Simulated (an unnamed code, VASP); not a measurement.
# C41O in VASP and in the unnamed code

```xyz
42
Lattice="7.2946 0.0000 0.0000 -3.3318 7.8620 0.0000 0.0000 0.0000 23.5810" Properties=species:S:1:pos:R:3 pbc="T T T"
C     1.2689    1.3106    4.0000
C    -0.3970    5.2416    4.0000
C     4.9162    1.3106    4.0000
C     3.2504    5.2416    4.0000
C     0.7125    2.6204    4.0000
C    -0.9534    6.5515    4.0000
C     4.3598    2.6204    4.0000
C     2.6940    6.5515    4.0000
C     0.4360    3.2761    5.2325
C    -1.2299    7.2071    5.2325
C     4.0833    3.2761    5.2325
C     2.4174    7.2071    5.2325
C     1.5455    0.6549    5.2325
C    -0.1204    4.5859    5.2325
C     5.1928    0.6549    5.2325
C     3.5269    4.5859    5.2325
C     1.2651    1.3181    6.4645
C    -0.4007    5.2492    6.4645
C     4.9125    1.3181    6.4645
C     3.2466    5.2492    6.4645
C     0.7163    2.6129    6.4645
C    -0.9496    6.5439    6.4645
C     4.3636    2.6129    6.4645
C     2.6977    6.5439    6.4645
C     0.4304    3.2889    7.7020
C    -1.2355    7.2199    7.7020
C     4.0777    3.2889    7.7020
C     2.4118    7.2199    7.7020
C     1.5511    0.6421    7.7020
C    -0.1148    4.5732    7.7020
C     5.1984    0.6421    7.7020
C     3.5325    4.5732    7.7020
C     1.2324    1.3933    8.8310
C    -0.4335    5.3243    8.8310
C     4.8797    1.3933    8.8310
C     3.2138    5.3243    8.8310
C     0.7491    2.5377    8.8310
C    -0.9168    6.4687    8.8310
C     4.3964    2.5377    8.8310
C     2.7305    6.4687    8.8310
C     2.2231    3.3588   12.9810
O     2.2231    3.3588   11.8310
```

Alike in both runs: task single point; functional PBE; dispersion D3(BJ); k mesh 4 × 4 × 1; occupations gaussian, width 0.05 eV; no spin polarisation.

```csv
,VASP,unnamed code
version,VASP 6.6.1,unnamed code
potentials or method,"VASP PAW PBE potentials, release 64 (C, O)","scalar-relativistic, plane waves, PAW"
plane-wave cutoff (eV),520,420
valence electrons in the cell,170,170
```

```tsv
	VASP	unnamed code	unnamed code less VASP
gap on the k mesh at the Fermi level (eV)	0.01	0.01	0.000
least direct gap on the mesh (eV)	0.03	0.03	+0.004
rms of the force components (eV/Å)	1.717	1.731	+0.0144
```

Noted on VASP's run: the standard files for N, O and F lose accuracy on very short bonds.

How long it took:

|  | VASP | unnamed code |
| --- | --- | --- |
| wall time | not given | 93 s |
| run on | 1 MPI rank | 4 threads |
| processor | AMD EPYC 7R13 (Zen 3) | Arm Neoverse N1 |
| GPUs | 1 NVIDIA H100 GPU | none |
| launch command | `mpirun -np 1 vasp_std > vasp.out` | `dft run input.yaml --threads 4 --pin off --max-ram 12288MiB --backend cpu --events-out ev --progress --plain --runs-dir out` |

Each run was timed once on a shared host, so it is rough. A time includes anything else that the run computed. The unnamed code was a development build.
